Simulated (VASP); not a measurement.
Write the native input for VASP 6.6.1 that does the following.

| Quantity | Value |
| --- | --- |
| Task | single point |
| Functional | r2SCAN |
| Potentials or basis | VASP PAW PBE potentials, release 64 (Al, Ru_pv) |
| Cutoff | 520 eV |
| k mesh | 18 × 18 × 18 |
| Occupations | gaussian, width 0.1 eV |
| Spin | no spin polarisation |
| Dipole correction | no |
| Further INCAR settings | ALGO = Normal; EDIFF = 1e-06; NBANDS = 17 |

Crystal: Al2Ru.

```
CELL_PARAMETERS angstrom
-1.55814 1.55814 4.21483
1.55814 -1.55814 4.21483
1.55814 1.55814 -4.21483
ATOMIC_POSITIONS crystal
Al 0.65918 0.65918 0.00000
Al 0.34082 0.34082 0.00000
Ru 0.00000 0.00000 0.00000
```

One way to write it, as run:

POSCAR

```
Al2Ru
1.0
   -1.5581367457      1.5581367457      4.2148333767
    1.5581367457     -1.5581367457      4.2148333767
    1.5581367457      1.5581367457     -4.2148333767
Al Ru
2 1
Direct
    0.6591787459      0.6591787459      0.0000000000
    0.3408212541      0.3408212541      0.0000000000
    0.0000000000      0.0000000000      0.0000000000
```

INCAR.step1

```
SYSTEM = Al2Ru
PREC     = Accurate       ! precision mode
ENCUT    = 520            ! plane-wave cutoff, eV
ISMEAR   = 0              ! smearing method
SIGMA    = 0.1            ! smearing width, eV
LREAL    = .FALSE.        ! projectors in reciprocal space
LASPH    = .TRUE.         ! aspherical terms in the spheres
NELM     = 60             ! most SCF steps
NBANDS   = 17             ! bands
GGA      = PE             ! functional
ALGO     = Normal         ! electronic algorithm
EDIFF    = 1E-4           ! SCF threshold, eV
LWAVE    = .TRUE.         ! write WAVECAR
LCHARG   = .FALSE.        ! write CHGCAR
```

INCAR.step2

```
SYSTEM = Al2Ru
PREC     = Accurate       ! precision mode
ENCUT    = 520            ! plane-wave cutoff, eV
EDIFF    = 1E-6           ! SCF threshold, eV
ISMEAR   = 0              ! smearing method
SIGMA    = 0.1            ! smearing width, eV
LREAL    = .FALSE.        ! projectors in reciprocal space
LASPH    = .TRUE.         ! aspherical terms in the spheres
NELM     = 60             ! most SCF steps
ALGO     = Normal         ! electronic algorithm
ISIF     = 2              ! what is computed and relaxed
LWAVE    = .FALSE.        ! write WAVECAR
LCHARG   = .FALSE.        ! write CHGCAR
METAGGA  = R2SCAN         ! meta-GGA
LMIXTAU  = .TRUE.       
NBANDS   = 17             ! bands
ISTART   = 1
```

KPOINTS

```
regular mesh
0
G
  18 18 18
  0 0 0
```

Potentials or basis: VASP PAW PBE potentials, release 64 (Al, Ru_pv).

Launch:

```bash
$ cat potpaw_PBE.64/Al/POTCAR potpaw_PBE.64/Ru_pv/POTCAR > POTCAR
$ cp INCAR.step1 INCAR
$ mpirun -np 1 vasp_std > vasp.out
$ cp INCAR.step2 INCAR
$ mpirun -np 1 vasp_std > vasp.out
```

It gave:

| Property | Result |
| --- | --- |
| Pressure | 0.9 GPa |
| Largest force | 0.016 eV/Å |
| Band gap on the k mesh | zero (bands 10 and 11 overlap by 0.04 eV) |

Caveat: the PAW data sets were made with another functional, which shifts forces and pressure a little.

It took 38 min on 1 thread of Oxide Virtual Turin-like Processor, on a shared host, peak memory 0.43 GiB.
